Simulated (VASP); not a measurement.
# TiS2 (P-3m1) in VASP: further runs

TiS2 is run at these levels: PBE-based screened hybrid with 40 % exact exchange, PBE-based screened hybrid with 50 % exact exchange; tasks: single point.

Everything below comes from runs of VASP 6.6.1. Logs are shortened: lines on timing, memory, paths and dates and some standing lists are left out, and cuts for length are marked.

### Step 1. The cell of the first run

Symmetry: P-3m1, No. 164, trigonal system. The conventional cell has a = 3.412 Å, b = 3.412 Å, c = 5.695 Å, α = 90.00°, β = 90.00°, γ = 120.00°. Ti (site symmetry -3m) has 6 S at 2.43 Å within 3.2 Å. Within 3.2 Å of S (site symmetry 3m) lie 3 Ti at 2.43 Å.

### Step 2. Single point, PBE-based screened hybrid with 40 % exact exchange

Contents of POSCAR:

```
TiS2
1.0
    3.4120000000      0.0000000000      0.0000000000
   -1.7060000000      2.9548786777      0.0000000000
    0.0000000000      0.0000000000      5.6950000000
Ti S
1 2
Direct
    0.0000000000      0.0000000000      0.0000000000
    0.6666666667      0.3333333333      0.7500000000
    0.3333333333      0.6666666667      0.2500000000
```

Contents of INCAR.step1:

```
SYSTEM = TiS2
  PREC = Accurate
  ENCUT = 400
  EDIFF = 1E-5
  ISMEAR = -1
  SIGMA = 0.05
  LREAL = .False.
  LASPH = .True.
  NELM = 120
  ALGO = Normal
  ISIF = 2
  LWAVE = .True.
  GGA = PE
  NBANDS = 19
  GGA_COMPAT = .False.
```

Contents of INCAR.step2:

```
SYSTEM = TiS2
  PREC = Accurate
  ENCUT = 400
  EDIFF = 1E-6
  ISMEAR = -1
  SIGMA = 0.05
  LREAL = .False.
  LASPH = .True.
  NELM = 120
  ALGO = Normal
  ISIF = 2
  LWAVE = .False.
  LCHARG = .True.
  GGA = PE
  LHFCALC = .True.
  AEXX = 0.4
  HFSCREEN = 0.2
  PRECFOCK = Normal
  LELF = .True.
  LVHAR = .True.
  ISTART = 1
  NBANDS = 19
  GGA_COMPAT = .False.
```

Contents of KPOINTS:

```
Automatic mesh
0
Gamma
  5 5 3
  0 0 0
```

Potentials or basis: VASP PAW PBE potentials, release 64 (Ti_sv, S).

Launch:

```
cat potpaw_PBE.64/Ti_sv/POTCAR potpaw_PBE.64/S/POTCAR > POTCAR
cp INCAR.step1 INCAR
mpirun -np 1 vasp_std > vasp.out
cp INCAR.step2 INCAR
mpirun -np 1 vasp_std > vasp.out
```

OUTCAR:

```text
SYSTEM = TiS2
   PREC = Accurate
   ENCUT = 400
   EDIFF = 1E-6
   ISMEAR = -1
   LREAL = .False.
   LASPH = .True.
   NELM = 120
   ISIF = 2
   GGA = PE
   LHFCALC = .True.
   AEXX = 0.4
   HFSCREEN = 0.2
   PRECFOCK = Normal
   ISTART = 1

 ion  position               nearest neighbor table
   1  0.000  0.000  0.000-   2 2.43   3 2.43   3 2.43   2 2.43   2 2.43   3 2.43
   2  0.667  0.333  0.750-   1 2.43   1 2.43   1 2.43
   3  0.333  0.667  0.250-   1 2.43   1 2.43   1 2.43

  LATTYP: Found a hexagonal cell.
 ALAT       =     3.4120000000
 C/A-ratio  =     1.6691090270

  Lattice vectors:

 A1 = (   3.4120000000,   0.0000000000,   0.0000000000)
 A2 = (  -1.7060000000,   2.9548786777,   0.0000000000)
 A3 = (   0.0000000000,   0.0000000000,   5.6950000000)

Analysis of symmetry for initial positions (statically):
=====================================================================
 Subroutine PRICEL returns:
 Original cell was already a primitive cell.

 Routine SETGRP: Setting up the symmetry group for a
 hexagonal supercell.

 Subroutine GETGRP returns: Found 12 space group operations
 (whereof 12 operations were pure point group operations)
 out of a pool of 24 trial point group operations.

The static configuration has the point symmetry D_3d.

Analysis of symmetry for dynamics (positions and initial velocities):
=====================================================================
 Subroutine PRICEL returns:
 Original cell was already a primitive cell.

 Routine SETGRP: Setting up the symmetry group for a
 hexagonal supercell.

 Subroutine GETGRP returns: Found 12 space group operations
 (whereof 12 operations were pure point group operations)
 out of a pool of 24 trial point group operations.

The dynamic configuration has the point symmetry D_3d.

 Subroutine INISYM returns: Found 12 space group operations
 (whereof 12 operations are pure point group operations),
 and found     1 'primitive' translations

----------------------------------------------------------------------------------------

                                     Primitive cell

  volume of cell :      57.4173
[... 78 lines left out ...]
   EDIFF  = 0.1E-05   stopping-criterion for ELM
   LREAL  =      F    real-space projection
   EDIFFG = 0.1E-04   stopping-criterion for IOM
   NSW    =      0    number of steps for IOM
   IBRION =     -1    ionic relax: 0-MD 1-quasi-New 2-CG
   NFREE  =      0    steps in history (QN), initial steepest desc. (CG)
   ISIF   =      2    stress and relaxation
   ISYM   =      3    0-nonsym 1-usesym 2-fastsym
   POTIM  = 0.5000    time-step for ionic-motion
   TEBEG  =    0.0;   TEEND  =   0.0 temperature during run
   PSTRESS=    0.0 pullay stress
   NELECT =      24.0000    total number of electrons
   NUPDOWN=      -1.0000    fix difference up-down
   EMIN   =  10.00;   EMAX   =-10.00  energy-range for DOS
   EFERMI =   0.00;   METHOD = LEGACY
   ISMEAR =    -1;   SIGMA  =   0.05  broadening in eV -4-tet -1-fermi 0-gaus
   EFERMI_NEDOS =   21; number of points for ismear=-14 and -15
   IALGO  =     38    algorithm
   IMIX   =      1    mixing-type and parameters
     AMIX     =   0.40;   BMIX     =  1.00
     AMIX_MAG =   1.60;   BMIX_MAG =  1.00
  volume/ion in A,a.u.               =      19.14       129.16
  Fermi-wavevector in a.u.,A,eV,Ry     =   1.224046  2.313112 20.385458  1.498289
  Thomas-Fermi vector in A             =   2.359135
   LORBIT       =      0    0 simple, 1 ext, 2 COOP (PROOUT), +10 PAW based schemes
   GGA     = PE    functional components
   LHFCALC =     T    Hartree Fock is set to
   PRECFOCK=normal    Normal, Fast or Accurate (Low or Medium for compatibility)
   ENCUT4O =  -1.0   cutoff for four orbital integrals eV
   NKREDX  =     1    reduce k-point grid by
   NKREDY  =     1    reduce k-point grid by
   NKREDZ  =     1    reduce k-point grid by
   AEXX    =    0.4000 exact exchange contribution
   HFSCREEN=    0.2000 screening length (either q_TF or 0.3 A-1)
   HFSCREENC=   0.2000 screening length for correlation (either q_TF or 0.3 A-1)
   ENCUTFOCK=  -1.0 apply spherical cutoff to Coloumb kernel
   IVDW    =     0    specifies the selected vdW correction
   LEPSILON=     F    determine dielectric tensor
   LRPA    =     F    only Hartree local field effects (RPA)
 non-spin polarized calculation
  energy-cutoff  :      400.00
  volume of cell :       57.42
 maximum number of plane-waves:      1056
 NGX is ok and might be reduce to    24
  NGX = 18; NGY = 18; NGZ = 28

 number of electron      24.0000004 magnetization

 Free energy of the ion-electron system (eV)
  ---------------------------------------------------
  ext. energy  EPLUGINS =         0.00000000
  ---------------------------------------------------
  free energy    TOTEN  =       -26.99916247 eV

  energy without entropy =      -26.99916172  energy(sigma->0) =      -26.99916209

 E-fermi :   5.4288     XC(G=0):  -7.3026

 val. band max:        4.8492815619   @ k =   0.0000   0.0000   0.0000
 cond. band min:       6.0614072891   @ k =   0.0000   0.4000   0.3333
 fundamental gap:      1.2121257272
 Fermi energy:         5.4288431598

 k-point     1 :       0.0000    0.0000    0.0000
  band No.  band energies     occupation
      1     -60.7018      2.00000
      2     -34.2791      2.00000
      3     -34.2054      2.00000
      4     -34.2053      2.00000
      5     -11.4380      2.00000
      6      -9.4290      2.00000
[... 241 lines left out ...]
      6      -9.1660      2.00000
[... 11 lines left out ...]
     18      13.2315      0.00000
     19      14.6936      0.00000

------------------------ aborting loop because EDIFF is reached ----------------------------------------

  FORCE on cell =-STRESS in cart. coord.  units (eV):
  Direction    XX          YY          ZZ          XY          YZ          ZX
  --------------------------------------------------------------------------------------
  -------------------------------------------------------------------------------------
  Total       -0.7667571     -0.7667571     -1.1177069      0.0000000      0.0000000      0.0000000
  in kB      -21.3956737    -21.3956737    -31.1886167      0.0000000      0.0000000      0.0000000
  external PRESSURE =     -24.6599880 kB  Pullay stress =       0.0000000 kB

 VOLUME and BASIS-vectors are now :
 -----------------------------------------------------------------------------
  energy-cutoff  :      400.00
  volume of cell :       57.42
      direct lattice vectors                 reciprocal lattice vectors
     3.412000000  0.000000000  0.000000000     0.293083236  0.169211685  0.000000000
    -1.706000000  2.954878678  0.000000000     0.000000000  0.338423370  0.000000000
     0.000000000  0.000000000  5.695000000     0.000000000  0.000000000  0.175592625

 POSITION                                       TOTAL-FORCE (eV/Angst)
 -----------------------------------------------------------------------------------
      0.00000      0.00000      0.00000         0.000000      0.000000     -0.000000
      1.70600      0.98496      4.27125         0.000000      0.000000      0.709915
     -0.00000      1.96992      1.42375         0.000000      0.000000     -0.709915
 -----------------------------------------------------------------------------------
    total drift:                               -0.000000     -0.000000      0.000000

  FREE ENERGIE OF THE ION-ELECTRON SYSTEM (eV)
  ---------------------------------------------------
  free  energy   TOTEN  =       -26.9991624659 eV

  energy  without entropy=      -26.9991617171  energy(sigma->0) =      -26.99916209
```

Run time: 33 min. Hardware: 1 thread of Oxide Virtual Turin-like, shared host; peak memory 0.23 GiB.

What came out:

```yaml
Free_energy: -26.9992 eV
Pressure: -2.5 GPa
Largest_force: 0.710 eV/Å
Band_gap_on_the_k_mesh: 1.21 eV (least direct gap 1.76 eV)
```

Forces in eV/Å, atoms in the order of the input:
```
Ti   0.000  0.000  0.000
S    0.000  0.000  0.710
S    0.000  0.000 -0.710
```

Stress tensor (GPa, compression positive):
```
-2.14  0.00  0.00
 0.00 -2.14  0.00
 0.00  0.00 -3.12
```

Caveat: the k points lie up to 0.43 Å⁻¹ apart; the PAW data sets were made with another functional, which shifts forces and pressure a little. A k mesh can miss the band edges.

### Step 3. Single point, PBE-based screened hybrid with 50 % exact exchange

POSCAR is that of step 2.

Contents of INCAR.step1:

```
SYSTEM = TiS2
ALGO = Normal
EDIFF = 1E-5
ENCUT = 400
GGA = PE
GGA_COMPAT = .False.
ISIF = 2
ISMEAR = -1
LASPH = .True.
LCHARG = .False.
LREAL = .False.
LWAVE = .True.
NBANDS = 19
NELM = 120
PREC = Accurate
SIGMA = 0.05
```

Contents of INCAR.step2:

```
SYSTEM = TiS2
AEXX = 0.5
ALGO = Normal
EDIFF = 1E-6
ENCUT = 400
GGA = PE
GGA_COMPAT = .False.
HFSCREEN = 0.2
ISIF = 2
ISMEAR = -1
ISTART = 1
LASPH = .True.
LCHARG = .False.
LHFCALC = .True.
LREAL = .False.
LWAVE = .False.
NBANDS = 19
NELM = 120
PREC = Accurate
PRECFOCK = Normal
SIGMA = 0.05
```

Contents of KPOINTS:

```
k-points
0
Gamma
  5 5 3
  0 0 0
```

Potentials or basis: VASP PAW PBE potentials, release 64 (Ti_sv, S).

Launch:

```
cat potpaw_PBE.64/Ti_sv/POTCAR potpaw_PBE.64/S/POTCAR > POTCAR
cp INCAR.step1 INCAR
mpirun -np 1 vasp_std > vasp.out
cp INCAR.step2 INCAR
mpirun -np 1 vasp_std > vasp.out
```

It took 30 min on 1 thread of Oxide Virtual Turin-like, shared host; peak memory 0.23 GiB.

The run converged. Its results:

- Free energy: -28.9037 eV
- Pressure: -3.1 GPa
- Largest force: 0.824 eV/Å
- Band gap on the k mesh: 1.62 eV (least direct gap 2.20 eV)

Forces on the atoms (eV/Å):
```
Ti   0.000  0.000  0.000
S    0.000  0.000  0.824
S    0.000  0.000 -0.824
```

Stress tensor (GPa, compression positive):
```
-2.73  0.00  0.00
 0.00 -2.73  0.00
 0.00  0.00 -3.93
```

Levels at points of the mesh, in eV from the valence-band top:
```tsv
k point	band 9	band 10	band 11	band 12	band 13	band 14	band 15	band 16
(0.00, 0.00, 0.00)	-3.72	-0.14	0.00	0.00	2.20	2.20	2.85	5.14
```

Caveat: the k points lie up to 0.43 Å⁻¹ apart; the PAW data sets were made with another functional, which shifts forces and pressure a little. A k mesh can miss the band edges.
